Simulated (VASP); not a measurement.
**Cu64O (a cell with a defect): single point with PBE**

System: Cu64O (a cell with a defect).

```
CELL_PARAMETERS angstrom
0.00000 7.26070 7.26070
7.26070 0.00000 7.26070
7.26070 7.26070 0.00000
ATOMIC_POSITIONS crystal
Cu 0.00133 0.99917 0.00055
Cu 0.00123 0.99952 0.25010
Cu 0.00270 0.99857 0.49993
Cu 0.00147 0.99933 0.75044
Cu 0.99959 0.24741 0.00306
Cu 0.00289 0.24965 0.24838
Cu 0.00274 0.24943 0.49999
Cu 0.99978 0.24722 0.75104
Cu 0.99946 0.50050 0.00313
Cu 0.00118 0.49966 0.25017
Cu 0.99890 0.50018 0.49837
Cu 0.96116 0.51443 0.76183
Cu 0.00120 0.74944 0.00058
Cu 0.00073 0.74952 0.25069
Cu 0.99895 0.75324 0.49831
Cu 0.99971 0.75268 0.75093
Cu 0.25112 0.99422 0.00620
Cu 0.25279 0.99902 0.25037
Cu 0.25288 0.99903 0.49950
Cu 0.25110 0.99414 0.75077
Cu 0.25357 0.24660 0.00360
Cu 0.25274 0.24831 0.25036
Cu 0.25293 0.24676 0.49846
Cu 0.26658 0.21390 0.76069
Cu 0.25103 0.49878 0.00585
Cu 0.25092 0.49871 0.24758
Cu 0.26150 0.50912 0.47140
Cu 0.26527 0.50940 0.76016
Cu 0.25017 0.74906 0.00184
Cu 0.25093 0.75316 0.24755
Cu 0.25273 0.75235 0.49852
Cu 0.25102 0.75401 0.75073
Cu 0.50221 0.99870 0.00034
Cu 0.50260 0.99871 0.25034
Cu 0.50171 0.99874 0.50120
Cu 0.50724 0.99385 0.75061
Cu 0.50226 0.24892 0.00040
Cu 0.50204 0.24860 0.25062
Cu 0.50583 0.24702 0.49825
Cu 0.50675 0.24660 0.75050
Cu 0.50059 0.49838 0.00204
Cu 0.50506 0.49870 0.24789
Cu 0.50563 0.49937 0.49836
Cu 0.50669 0.49862 0.75059
Cu 0.50059 0.74912 0.00210
Cu 0.50195 0.74910 0.25064
Cu 0.50168 0.74879 0.50109
Cu 0.50049 0.74920 0.75118
Cu 0.75161 0.99898 0.00083
Cu 0.75137 0.99896 0.25033
Cu 0.75203 0.99954 0.49913
Cu 0.75264 0.99924 0.75047
Cu 0.75143 0.24955 0.00027
Cu 0.75209 0.24853 0.25015
Cu 0.75236 0.24925 0.49972
Cu 0.75264 0.24822 0.75045
Cu 0.74479 0.49908 0.00742
Cu 0.75198 0.49977 0.25022
Cu 0.75193 0.49981 0.49921
Cu 0.74446 0.49900 0.75082
Cu 0.75134 0.74918 0.00023
Cu 0.75133 0.74978 0.25033
Cu 0.75082 0.74907 0.50151
Cu 0.74430 0.75626 0.75081
O 0.18219 0.43539 0.69515
```

```yaml
Program: VASP 6.6.1
Task: single point
Functional: PBE
Potentials_or_basis: VASP PAW PBE potentials, release 64 (Cu, O)
Cutoff: 520 eV
k_mesh: 2 × 2 × 2
Occupations: methfessel-paxton, width 0.1 eV
Spin: no spin polarisation
```

The pressure is 3.8 GPa and the largest force is 0.113 eV/Å. The band gap on the k mesh is zero (bands 355 and 356 overlap by 0.18 eV).

Forces in eV/Å, atoms in the order of the input:
```
Cu  -0.001  0.002  0.003
Cu   0.001  0.000 -0.004
Cu   0.000  0.003 -0.006
Cu   0.004  0.003 -0.004
Cu   0.003  0.002  0.005
Cu   0.006  0.001 -0.006
Cu   0.006  0.003  0.000
Cu   0.004  0.000  0.007
Cu  -0.004  0.004 -0.005
Cu   0.003  0.001 -0.001
Cu   0.005  0.012  0.002
Cu  -0.027  0.056 -0.003
Cu  -0.002  0.002  0.002
Cu  -0.003  0.007  0.002
Cu  -0.002  0.008 -0.006
Cu  -0.002 -0.002 -0.003
Cu  -0.004  0.009 -0.007
Cu   0.001  0.000 -0.002
Cu   0.003  0.001 -0.003
Cu   0.003  0.000  0.008
Cu   0.002 -0.014 -0.002
Cu   0.003  0.000  0.000
Cu   0.015  0.001 -0.003
Cu  -0.016 -0.007 -0.086
Cu   0.005  0.010  0.005
Cu  -0.003 -0.006 -0.003
Cu  -0.046 -0.041  0.029
Cu   0.075  0.011  0.017
Cu   0.000 -0.004  0.000
Cu   0.003 -0.009  0.003
Cu   0.004 -0.001 -0.008
Cu  -0.006  0.002 -0.002
Cu   0.002 -0.002 -0.002
Cu  -0.002  0.002  0.002
Cu  -0.006 -0.004 -0.001
Cu  -0.003  0.001 -0.001
Cu   0.003 -0.002 -0.001
Cu   0.003 -0.003  0.001
Cu   0.002 -0.004 -0.009
Cu   0.011 -0.003 -0.011
Cu  -0.004 -0.003  0.004
Cu  -0.008 -0.003  0.006
Cu   0.006 -0.002  0.000
Cu   0.003  0.002  0.002
Cu  -0.005 -0.004  0.003
Cu  -0.001 -0.003 -0.001
Cu   0.001 -0.003  0.007
Cu  -0.004 -0.001  0.005
Cu   0.002  0.004 -0.002
Cu  -0.003  0.000 -0.002
Cu   0.005  0.004 -0.004
Cu   0.003 -0.003 -0.007
Cu   0.000  0.003 -0.003
Cu   0.002  0.001 -0.003
Cu   0.007 -0.006 -0.007
Cu   0.008 -0.002 -0.003
Cu   0.002 -0.001 -0.003
Cu   0.002  0.002 -0.002
Cu   0.003  0.004 -0.005
Cu  -0.005  0.001  0.004
Cu   0.004  0.003  0.000
Cu   0.002  0.000  0.003
Cu  -0.004 -0.004  0.004
Cu  -0.003 -0.001  0.005
O   -0.057 -0.031  0.093
```

Stress tensor (GPa, compression positive):
```
 3.79 -0.14  0.00
-0.14  3.80  0.10
 0.00  0.10  3.78
```

Levels at points of the mesh, in eV from the Fermi level:
| k point | band 353 | band 354 | band 355 | band 356 | band 357 | band 358 |
| --- | --- | --- | --- | --- | --- | --- |
| (0.00, 0.00, 0.00) | 0.06 | 0.07 | 0.08 | 0.89 | 0.89 | 0.90 |
| (0.50, 0.00, 0.00) | -0.09 | -0.09 | -0.07 | 0.07 | 0.08 | 0.11 |
| (0.00, 0.50, 0.00) | -0.09 | -0.09 | -0.07 | 0.07 | 0.08 | 0.11 |
| (0.00, 0.00, 0.50) | -0.09 | -0.09 | -0.07 | 0.07 | 0.08 | 0.10 |
| (0.50, 0.50, 0.50) | -0.09 | -0.09 | -0.07 | 0.07 | 0.08 | 0.10 |
| (0.50, 0.50, 0.00) | -0.26 | -0.12 | -0.11 | -0.10 | 0.24 | 0.24 |
| (0.00, 0.50, 0.50) | -0.26 | -0.12 | -0.11 | -0.10 | 0.24 | 0.24 |
| (0.50, 0.00, 0.50) | -0.26 | -0.12 | -0.12 | -0.10 | 0.24 | 0.24 |

Wall time 20 min on 1 × NVIDIA H100 80GB with 1 thread of AMD EPYC 7R13 Processor (Zen 3) (shared host), peak memory 2.8 GiB.

Caveat: the k points lie up to 0.37 Å⁻¹ apart. With open d or f shells a metallic result of PBE can be an artefact of self-interaction; +U or a hybrid may open a gap.
